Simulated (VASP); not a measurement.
AgBr, 2 atoms in the cell. The structure is cubic, space group Fm-3m (No. 225). The conventional cell has a = 5.786 Å, b = 5.786 Å, c = 5.786 Å, α = 90.00°, β = 90.00°, γ = 90.00°. Ag (site symmetry m-3m) has 6 Br at 2.89 Å within 3.8 Å. Within 3.8 Å of Br (site symmetry m-3m) lie 6 Ag at 2.89 Å. 

```yaml
Program: VASP 6.6.1
Task: single point
Functional: HF
Potentials_or_basis: VASP PAW PBE potentials, release 64 (Ag, Br)
Cutoff: 400 eV
k_mesh: 6 × 6 × 6
Occupations: gaussian, width 0.01 eV
Spin: no spin polarisation
Dipole_correction: no
Grid_for_exact_exchange_PRECFOCK: Normal
Further_INCAR_settings: ALGO = Normal; EDIFF = 1e-06; NBANDS = 16
Share_of_exact_exchange: 1
```

Potentials or basis: VASP PAW PBE potentials, release 64 (Ag, Br).

Command:

```console
$ cat potpaw_PBE.64/Ag/POTCAR potpaw_PBE.64/Br/POTCAR > POTCAR
$ cp INCAR.step1 INCAR
$ mpirun -np 1 vasp_std > vasp.out
$ cp INCAR.step2 INCAR
$ mpirun -np 1 vasp_std > vasp.out
```

Hardware: 1 thread of Intel(R) Xeon(R) Platinum 8275CL CPU @ 3.00GHz (Skylake/Cascade Lake), on a shared host.

Problem. Estimate the wall time of this run.

Solution. It took 77 min on 1 thread of Intel(R) Xeon(R) Platinum 8275CL CPU @ 3.00GHz (Skylake/Cascade Lake), on a shared host, peak memory 0.19 GiB. Counts: k points 16.
